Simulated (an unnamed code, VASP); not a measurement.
La2O3: VASP beside the unnamed code

```
La O
1.0
     3.94057    0.00000    0.00000
    -1.97029    3.41264    0.00000
     0.00000    0.00000    6.18786
La O
2 3
Direct
  0.66667 0.33333 0.75263
  0.33333 0.66667 0.24737
  0.66667 0.33333 0.35469
  0.33333 0.66667 0.64531
  0.00000 0.00000 0.00000
```

Alike in both runs: functional PBE; k mesh 8 × 8 × 5; no spin polarisation.

The unnamed code relaxed the structure, and its values are those at the end. VASP's run is a single point on that final structure, the one shown.

|  | VASP | unnamed code |
| --- | --- | --- |
| version | VASP 6.6.1 | unnamed code |
| potentials or method | VASP PAW PBE potentials, release 64 (La, O) | plane-wave PAW DFT |
| plane-wave cutoff (eV) | 520 | 420 |
| occupations | gaussian, width 0.01 eV | fixed |
| valence electrons in the cell | 40 | 40 |

```tsv
	VASP	unnamed code	unnamed code less VASP
pressure (GPa)	-0.3	0.0	+0.30
rms of the force components (eV/Å)	0.005	0.000	-0.0052
```

Spin-orbit coupling is off throughout.

How long it took:

|  | VASP | unnamed code |
| --- | --- | --- |
| wall time | not given | 16 s |
| run on | 1 core | 2 threads |
| processor | AMD EPYC 9R45 (Zen 5) | AMD EPYC 7R13 (Zen 3) |
| launch command | `mpirun -np 1 vasp_std > vasp.out` | `dft run input.yaml --threads 2 --pin off --max-ram 30146MiB --backend cpu --events-out ev --progress --plain --runs-dir out` |

Each time is that of a single run on a host shared with other jobs, which can slow it. The unnamed code's time covers its whole relaxation, of 9 steps. The unnamed code was a development build.
